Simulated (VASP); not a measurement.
# Sc: relaxation of cell and atoms with PBE

The system is Sc.

```
Sc
1.0
     3.28936    0.00000    0.00000
    -1.64468    2.84867    0.00000
     0.00000    0.00000    5.26485
Sc
2
Direct
  0.33333 0.66667 0.25000
  0.66667 0.33333 0.75000
```

```json
{"Program": "VASP 6.6.1", "Task": "relaxation of cell and atoms", "Functional": "PBE", "Potentials or basis": "VASP PAW PBE potentials, release 64 (Sc_sv)", "Cutoff": "600 eV", "k mesh": "15 × 15 × 8", "Occupations": "gaussian, width 0.1 eV", "Spin": "no spin polarisation", "Dipole correction": "no", "Further INCAR settings": "ALGO = Fast; EDIFF = 1e-06; IBRION = 2; EDIFFG = -0.005; NSW = 100; ISIF = 3"}
```

The energy gained by relaxing is 3.1 meV/atom. The ionic steps are 7 and the pressure after relaxing is 0.0 GPa. The band gap on the k mesh is zero (bands 11 and 12 overlap by 1.48 eV).

Step by step:
| step | energy change (eV) | largest force (eV/Å) | pressure (GPa) | volume (Å³) |
| --- | --- | --- | --- | --- |
| 1 | 0.0000 | 0.0000 | 0.09 | 49.33 |
| 2 | -0.0049 | 0.0000 | -0.08 | 49.42 |
| 3 | -0.0061 | 0.0000 | -0.16 | 49.48 |
| 4 | -0.0062 | 0.0000 | -0.16 | 49.49 |
| 5 | -0.0062 | 0.0000 | -0.17 | 49.49 |
| 6 | -0.0062 | 0.0000 | 0.06 | 49.27 |
| 7 | -0.0062 | 0.0000 | 0.00 | 49.33 |

Final structure:
```
Sc
1.0
     3.32029    0.00000    0.00000
    -1.66014    2.87545    0.00000
     0.00000    0.00000    5.16717
Sc
2
Direct
  0.33333 0.66667 0.25000
  0.66667 0.33333 0.75000
```

Levels at points of the mesh, in eV from the Fermi level:
| k point | band 8 | band 9 | band 10 | band 11 | band 12 | band 13 | band 14 | band 15 |
| --- | --- | --- | --- | --- | --- | --- | --- | --- |
| (0.00, 0.00, 0.00) | -27.81 | -5.13 | -1.63 | 0.62 | 1.59 | 1.59 | 1.85 | 2.04 |
| (0.00, 0.00, 0.50) | -27.88 | -3.58 | -3.58 | 0.98 | 0.98 | 1.50 | 1.50 | 1.50 |

Run time: 3.5 min on 1 thread of AMD EPYC 9R45 96-Core Processor (Zen 5) (shared host), peak memory 0.24 GiB.
